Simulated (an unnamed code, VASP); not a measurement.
## One calculation of InP2N3, two programs

INCAR

```
PREC = Accurate ; ENCUT = 600
EDIFF = 1E-6 ; ISMEAR = 0
SIGMA = 0.1 ; LREAL = F
LASPH = T ; NELM = 80
ALGO = Normal ; ISIF = 3
LWAVE = F ; LCHARG = F
GGA = PE ; IBRION = 2
NSW = 100 ; EDIFFG = -0.01
```

KPOINTS

```
Automatic mesh
0
Gamma
  12 12 6
```

Contents of POSCAR:

```
InP2N3
1.0
    3.1932186860      0.0000000000      0.0000000000
   -1.5966093430      2.7654085019      0.0000000000
    0.0000000000      0.0000000000      7.6910984034
In P N
1 2 3
Direct
    0.0000000000      0.0000000000      0.5000000000
    0.3333333333      0.6666666667      0.1562652293
    0.6666666667      0.3333333333      0.8437347707
    0.3333333333      0.6666666667      0.6878198894
    0.0000000000      0.0000000000      0.0000000000
    0.6666666667      0.3333333333      0.3121801106
```

Input for the unnamed code:

```yaml
crystal:
  lattice:
    - [3.193218686, 0.0, 0.0]
    - [-1.596609343, 2.7654085019, 0.0]
    - [0.0, 0.0, 7.6910984034]
  atoms:
    - { symbol: In, position: [0.0, 0.0, 0.5] }
    - { symbol: P, position: [0.3333333333, 0.6666666667, 0.1562652293] }
    - { symbol: P, position: [0.6666666667, 0.3333333333, 0.8437347707] }
    - { symbol: "N", position: [0.3333333333, 0.6666666667, 0.6878198894] }
    - { symbol: "N", position: [0.0, 0.0, 0.0] }
    - { symbol: "N", position: [0.6666666667, 0.3333333333, 0.3121801106] }
basis:
  ecutwfc: 420
kpoints:
  mp_grid: { grid: [12, 12, 6] }
hamiltonian:
  xc: pbe
scf:
  occupations: { method: gaussian, width: 0.1 }
output:
  forces: true
  stress: true
  eigenvalues: true
relax:
  adjacent_minimum: "off"
  f_tol: 0.01
  max_steps: 80
  cell: { stress_tol: 0.05 }
```

Change from the starting cell: species swapped into the NaTi2O3 type (P-3m1, No. 164).

Alike in both runs: task relaxation of cell and atoms; functional PBE; k mesh 12 × 12 × 6; occupations gaussian, width 0.1 eV; no spin polarisation.

|  | VASP | unnamed code |
| --- | --- | --- |
| version | VASP 6.6.1 | unnamed code |
| potentials or method | VASP PAW PBE potentials, release 64 (In_d, P, N) | scalar-relativistic, plane waves, PAW |
| plane-wave cutoff (eV) | 600 | 420 |
| valence electrons in the cell | 38 | 38 |

|  | VASP | unnamed code | unnamed code less VASP |
| --- | --- | --- | --- |
| gap on the k mesh at the Fermi level, each at its own relaxed structure (eV) | none | none | - |
| relaxed volume (Å³/atom) | 11.30 | 11.32 | +0.012 |
| relaxed length of the cell vector where the two differ most in proportion (Å) | 3.186 | 3.188 | +0.0023 |

A gap of «none» marks a metal or a gap that the smearing closes.

How long it took:

|  | unnamed code | VASP |
| --- | --- | --- |
| wall time | 131 s | not given |
| run on | 1 thread | 1 core |
| processor | Intel Xeon at 2.5 GHz (Skylake/Cascade Lake) | AMD EPYC 9R45 (Zen 5) |
| launch command | `dft run input.yaml --threads 1 --pin off --max-ram 2560MiB --backend cpu --events-out ev --progress --plain --runs-dir out` | `mpirun -np 1 vasp_std > vasp.out` |

Each time is that of a single run on a shared host, so it is rough. The unnamed code's time covers its whole relaxation, of 6 steps. The unnamed code was a development build. These times show the scale of the cost.
